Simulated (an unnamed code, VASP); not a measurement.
**Hg: VASP beside the unnamed code**

File INCAR:

```
PREC = Accurate
ENCUT = 520
EDIFF = 1E-8
ISMEAR = -1
SIGMA = 0.05
LREAL = False
LASPH = True
NELM = 80
ALGO = Normal
ISIF = 2
LWAVE = False
LCHARG = False
GGA = PS
LEFG = True
NBANDS = 25
```

The input KPOINTS:

```
regular mesh
0
Gamma
  8 8 9
```

The input POSCAR:

```
Hg
1.0
    4.5400020208      0.0227000101      0.0227000101
   -2.2503422250      3.9204070782      0.0083087804
    0.0193500000      0.0193500000      3.8700000000
Hg
3
Direct
    0.3333333333      0.6666666667      0.5000000000
    0.0000000000      0.0000000000      0.0000000000
    0.6666666667      0.3333333333      0.5000000000
```

Input for the unnamed code:

```yaml
crystal:
  lattice:
    - [4.5400020208, 0.0227000101, 0.0227000101]
    - [-2.250342225, 3.9204070782, 0.0083087804]
    - [0.01935, 0.01935, 3.87]
  atoms:
    - { symbol: Hg, position: [0.3333333333, 0.6666666667, 0.5] }
    - { symbol: Hg, position: [0.0, 0.0, 0.0] }
    - { symbol: Hg, position: [0.6666666667, 0.3333333333, 0.5] }
kpoints:
  mp_grid: { grid: [8, 8, 9] }
scf:
  occupations: { method: fermi_dirac, width: 0.05 }
hamiltonian:
  xc: pbesol
  pseudopotentials: { kind: all_electron, datasets: crystal }
output:
  forces: true
  stress: true
  eigenvalues: true
  efg: { contact_densities: true }
```

Change from the starting cell: equal xy, yz and zx shear strains of +1 %, crystal datasets.

Alike in both runs: task electric field gradients; functional PBEsol; k mesh 8 × 8 × 9; occupations fermi-dirac, width 0.05 eV; no spin polarisation.

|  | VASP | unnamed code |
| --- | --- | --- |
| version | VASP 6.6.1 | unnamed code |
| potentials or method | VASP PAW PBE potentials, release 64 (Hg), cutoff 520 eV | all-electron PAW with datasets made for the crystal, scalar-relativistic |

```tsv
	VASP	unnamed code	unnamed code less VASP
pressure (GPa)	8.6	7.8	-0.82
traceless stress, the component that is largest in VASP (GPa)	-8.86	-8.28	+0.577
rms of the force components (eV/Å)	0.078	0.074	-0.0045
size of Vzz on the site where it differs most (V/Å²)	338.0	255.5	-82.41
```

VASP's potentials were made for PBE, not for PBEsol. Atom by atom the forces differ by 0.004 eV/Å (rms over components). The unnamed code ran all-electron here, and VASP with PAW potentials.

Spin-orbit coupling is off throughout.

How long it took:

|  | VASP | unnamed code |
| --- | --- | --- |
| wall time | not given | 20 s |
| run on | 1 core | 1 thread |
| processor | Intel Xeon 8481C | AMD EPYC 9R45 (Zen 5) |
| launch command | `mpirun -np 1 vasp_std > vasp.out` | `dft run input.yaml --threads 1 --pin off --max-ram 4096MiB --backend cpu --events-out ev --progress --plain --runs-dir out` |

Each time is that of a single run on a host shared with other jobs, which can slow it. A run may also have computed things that aren't shown. The unnamed code was a development build. These times show the scale of the cost.
